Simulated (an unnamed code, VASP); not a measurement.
One calculation of MgTe, two programs

```
Mg Te
1.0
     4.62341    0.00000    0.00000
    -2.31171    4.00399    0.00000
     0.00000    0.00000    7.52964
Mg Te
2 2
Direct
  0.33333 0.66667 0.99939
  0.66667 0.33333 0.49939
  0.33333 0.66667 0.37561
  0.66667 0.33333 0.87561
```

Change from the starting cell: hydrostatic strain +1.0%.

Alike in both runs: task single point; functional HSE06; k mesh 6 × 6 × 2; no spin polarisation.

|  | VASP | unnamed code |
| --- | --- | --- |
| version | VASP 6.6.1 | unnamed code |
| potentials or method | VASP PAW PBE potentials, release 64 (Mg, Te) | plane waves, PAW |
| plane-wave cutoff (eV) | 520 | 420 |
| occupations | gaussian, width 0.01 eV | fixed |
| valence electrons in the cell | 16 | 52 |

|  | VASP | unnamed code | unnamed code less VASP |
| --- | --- | --- | --- |
| gap on the k mesh at the Fermi level (eV) | 3.07 | 3.17 | +0.107 |
| pressure (GPa) | -1.3 | -1.1 | +0.17 |

VASP's potentials hold 16 valence electrons a cell and the unnamed code's 52, so a difference there can come from the potentials and not from the codes. The unnamed code's warnings: stress exchange threshold loose, stress scf threshold loose.

Neither program's run includes spin-orbit coupling.

Time and hardware:

- unnamed code: 26 s of wall time on 1 NVIDIA H100 GPU, with 2 threads of an AMD EPYC 7R13 (Zen 3).

Each run was timed once on a shared host, so it is rough. A run may also have computed things that aren't shown. The unnamed code was a development build.
